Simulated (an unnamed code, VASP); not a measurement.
**Si in VASP and in the unnamed code**

INCAR

```
PREC     = Accurate       # precision mode
ENCUT    = 500            # plane-wave cutoff, eV
EDIFF    = 1E-6           # SCF threshold, eV
ISMEAR   = 0              # smearing method
SIGMA    = 0.02           # smearing width, eV
LREAL    = False          # projectors in reciprocal space
LASPH    = True           # aspherical terms in the spheres
NELM     = 120            # most SCF steps
ALGO     = Normal         # electronic algorithm
ISIF     = 2              # what is computed and relaxed
LWAVE    = False          # write WAVECAR
LCHARG   = False          # write CHGCAR
NBANDS   = 11             # bands
GGA_COMPAT= False
```

File KPOINTS:

```
Automatic mesh
0
Gamma
  12 12 12
```

Contents of POSCAR:

```
Si
1.0
    0.0000000000      2.7009713491      2.7009713491
    2.7009713491      0.0000000000      2.7009713491
    2.7009713491      2.7009713491      0.0000000000
Si
2
Direct
    0.0000000000      0.0000000000      0.0000000000
    0.2500000000      0.2500000000      0.2500000000
```

Input for the unnamed code:

```yaml
crystal:
  lattice:
    - [0.0, 2.7009713491, 2.7009713491]
    - [2.7009713491, 0.0, 2.7009713491]
    - [2.7009713491, 2.7009713491, 0.0]
  atoms:
    - { symbol: Si, position: [0.0, 0.0, 0.0] }
    - { symbol: Si, position: [0.25, 0.25, 0.25] }
basis:
  ecutwfc: 420
kpoints:
  mp_grid: { grid: [12, 12, 12] }
  band_path:
    path:
      - [[0.0, 0.0, 0.0], [0.5, 0.0, 0.5], [0.625, 0.25, 0.625]]
      - [[0.375, 0.375, 0.75], [0.0, 0.0, 0.0], [0.5, 0.5, 0.5], [0.5, 0.25, 0.75], [0.5, 0.0, 0.5]]
    npoints: 10
hamiltonian:
  xc: lda
  pseudopotentials: { kind: paw }
scf:
  occupations: { method: gaussian, width: 0.02 }
  n_extra_bands: 7
output:
  forces: true
  stress: true
  eigenvalues: true
```

Alike in both runs: task single point; functional LDA; k mesh 12 × 12 × 12; occupations gaussian, width 0.02 eV; no spin polarisation.

```csv
,VASP,unnamed code
version,VASP 6.6.1,unnamed code
potentials or method,"VASP PAW LDA potentials, release 64 (Si)","scalar-relativistic, plane waves, PAW"
plane-wave cutoff (eV),500,420
valence electrons in the cell,8,8
```

|  | VASP | unnamed code | unnamed code less VASP |
| --- | --- | --- | --- |
| gap on the k mesh at the Fermi level (eV) | 0.44 | 0.44 | +0.002 |
| least direct gap on the mesh (eV) | 2.53 | 2.53 | +0.002 |
| pressure (GPa) | 0.0 | 0.0 | -0.04 |

LDA's correlation is that of Perdew and Zunger in VASP and of Perdew and Wang (1992) in the unnamed code.

Cost of the runs:

- unnamed code: 0.52 s of wall time on 4 threads of an Intel Xeon 6975P-C (Granite Rapids), started by `dft run input.yaml --threads 4 --pin off --max-ram 8192MiB --backend cpu --events-out ev --progress --plain --runs-dir out`.

Each time is that of a single run on a host shared with other jobs, which can slow it. A time includes anything else that the run computed. The unnamed code was a development build. These times show the scale of the cost.
